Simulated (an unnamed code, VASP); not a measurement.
One calculation of F, two programs

```
F
1.0
     0.00000    2.53290    2.53290
     2.53290    0.00000    2.53290
     2.53290    2.53290    0.00000
F
2
Direct
  0.87500 0.87500 0.87500
  0.12500 0.12500 0.12500
```

Alike in both runs: task relaxation of cell and atoms; functional PBEsol; k mesh 14 × 14 × 14; occupations fermi-dirac, width 0.08 eV; no spin polarisation.

|  | VASP | unnamed code |
| --- | --- | --- |
| version | VASP 6.6.1 | unnamed code |
| potentials or method | VASP PAW PBE potentials, release 64 (F) | PAW with the unnamed code's default frozen-core files, scalar-relativistic |
| plane-wave cutoff (eV) | 600 | 420 |
| valence electrons in the cell | 14 | 14 |

The unnamed code gave:

| Property | Result |
| --- | --- |
| relaxed volume (Å³/atom) | 13.67 |
| relaxed cell length with the largest relative difference (Å) | 3.381 |

Problem. Estimate VASP's values.

Solution. Relaxed volume (Å³/atom): 13.49; relaxed cell length with the largest relative difference (Å): 3.366.

VASP's potentials were made for PBE, not for PBEsol.

Noted on VASP's run: the volume moved by over 15 %.

How long it took:

- unnamed code: 6.5 s of wall time on 1 thread of an Intel Xeon 6975P-C (Granite Rapids), started by `dft run input.yaml --threads 1 --pin off --max-ram 2048MiB --backend cpu --events-out ev --progress --plain --runs-dir out`.

Each time is that of a single run on a shared host, so it is rough. The unnamed code's time covers its whole relaxation, of 10 steps. The unnamed code was a development build.
